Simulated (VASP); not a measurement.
## ZnSi3N: single point with PBE

Crystal: ZnSi3N.

```
Si Zn N
1.0
     3.98908    0.00000    0.00000
     0.00000    3.98908    0.00000
     0.00000    0.00000    3.98908
Si Zn N
3 1 1
Direct
  0.00000 0.50000 0.50000
  0.50000 0.00000 0.50000
  0.50000 0.50000 0.00000
  0.00000 0.00000 0.00000
  0.50000 0.50000 0.50000
```

```json
{
  "Program": "VASP 6.6.1",
  "Task": "single point",
  "Functional": "PBE",
  "Potentials or basis": "VASP PAW PBE potentials, release 64 (Si, Zn, N)",
  "Cutoff": "600 eV",
  "k mesh": "7 × 7 × 7",
  "Occupations": "methfessel-paxton, width 0.0104 eV",
  "Spin": "no spin polarisation"
}
```

```
Pressure               : 7.3 GPa
Band gap on the k mesh : zero (an odd number of electrons rules out a gap without spin polarisation)
```

Levels at points of the mesh, in eV from the Fermi level:
```csv
k point,band 13,band 14,band 15,band 16,band 17,band 18
"(0.00, 0.00, 0.00)",-0.07,-0.07,-0.07,2.84,2.84,2.84
```

Wall time 17 s on 1 thread of Intel(R) Xeon(R) Processor (Emerald Rapids), with other jobs on the host, peak memory 0.19 GiB.

Caveat: the cell stands under pressure; an odd number of electrons without spin polarisation forces a metal; a magnetic or distorted state may lie lower.
